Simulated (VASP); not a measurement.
Here is a VASP 6.6.1 calculation.

The input INCAR:

```
PREC = Accurate ; ENCUT = 600
EDIFF = 1E-6 ; ISMEAR = 0
SIGMA = 0.15 ; LREAL = F
LASPH = T ; NELM = 120
ALGO = Normal ; ISIF = 2
LWAVE = F ; LCHARG = T
GGA = PE ; LELF = T
LVHAR = T ; NBANDS = 36
GGA_COMPAT = F
```

File KPOINTS:

```
Automatic mesh
0
Gamma
  4 4 2
```

Contents of POSCAR:

```
ZrNb2N3
1.0
    3.2234720552      0.0000000000      0.0000000000
   -1.6117360276      2.7916086882      0.0000000000
    0.0000000000      0.0000000000      7.4938351905
Zr Nb N
1 2 3
Direct
    0.0000000000      0.0000000000      0.0000000000
    0.3333333333      0.6666666667      0.3445232338
    0.6666666667      0.3333333333      0.6554767662
    0.6666666667      0.3333333333      0.1734764291
    0.3333333333      0.6666666667      0.8265235709
    0.0000000000      0.0000000000      0.5000000000
```

Potentials or basis: VASP PAW PBE potentials, release 64 (Zr_sv, Nb_sv, N).

Run with:

```sh
$ cat potpaw_PBE.64/Zr_sv/POTCAR potpaw_PBE.64/Nb_sv/POTCAR potpaw_PBE.64/N/POTCAR > POTCAR
$ mpirun -np 1 vasp_std > vasp.out
```

**Question.** Estimate the largest force.

**Answer.** 0.039 eV/Å.

**Question.** Predict the pressure.

**Answer.** -0.4 GPa.

Stress tensor (GPa, compression positive):
```
-0.31  0.00  0.00
 0.00 -0.31  0.00
 0.00  0.00 -0.53
```

Caveat: the k points lie up to 0.56 Å⁻¹ apart, too coarse for converged energies and pressures of a metal; an odd number of electrons without spin polarisation forces a metal; a magnetic or distorted state may lie lower.

Run time: the PBE single point behind this (6 atoms in its input) took 45 s (wall time) on one MPI rank of Intel Xeon 8481C. The host was shared, so the time is rough.
